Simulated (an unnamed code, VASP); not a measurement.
**One calculation of C, two programs**

INCAR

```
PREC = Accurate ; ENCUT = 520
EDIFF = 1E-6 ; ISMEAR = -1
SIGMA = 0.1 ; LREAL = False
LASPH = True ; NELM = 60
ALGO = Normal ; ISIF = 2
LWAVE = False ; LCHARG = True
GGA = PS ; LELF = True
LVHAR = True ; NBANDS = 11
```

File KPOINTS:

```
Automatic mesh
0
Gamma
  16 16 10
```

POSCAR

```
C
1.0
    2.1211785900     -1.2176454000      0.0000000000
    2.1334614100      1.2389186000      0.0000000000
   -1.3790700000     -0.0068953500      3.5028300000
C
2
Direct
    0.8333560000      0.8333560000      0.0000930000
    0.1666440000      0.1666440000      0.9999070000
```

Input for the unnamed code:

```yaml
crystal:
  lattice:
    - [2.12117859, -1.2176454, 0.0]
    - [2.1334614100000002, 1.2389186, 0.0]
    - [-1.37907, -0.0068953500000000015, 3.50283]
  atoms:
    - { symbol: C, position: [0.833356, 0.833356, 9.3e-05] }
    - { symbol: C, position: [0.166644, 0.166644, 0.999907] }
basis:
  ecutwfc: 510.0
kpoints:
  mp_grid:
    grid: [16, 16, 10]
hamiltonian:
  xc: pbesol
  pseudopotentials:
    kind: paw
scf:
  occupations:
    method: fermi_dirac
    width: 0.1
output:
  stress: true
```

Alike in both runs: task single point; functional PBEsol; k mesh 16 × 16 × 10; occupations fermi-dirac, width 0.1 eV; no spin polarisation.

|  | VASP | unnamed code |
| --- | --- | --- |
| version | VASP 6.6.1 | unnamed code |
| potentials or method | VASP PAW PBE potentials, release 64 (C), cutoff 520 eV | plane waves, PAW |
| valence electrons in the cell | 8 | 8 |

The unnamed code gave:

* pressure (GPa): 0.9
* traceless stress, the component that is largest in VASP (GPa): -4.42

What did VASP give for the same quantities?

Pressure (GPa): 1.6; traceless stress, the component that is largest in VASP (GPa): -4.44.

VASP's potentials were made for PBE, not for PBEsol. With one functional, cell and mesh, what is left measures potentials, basis and numerics.
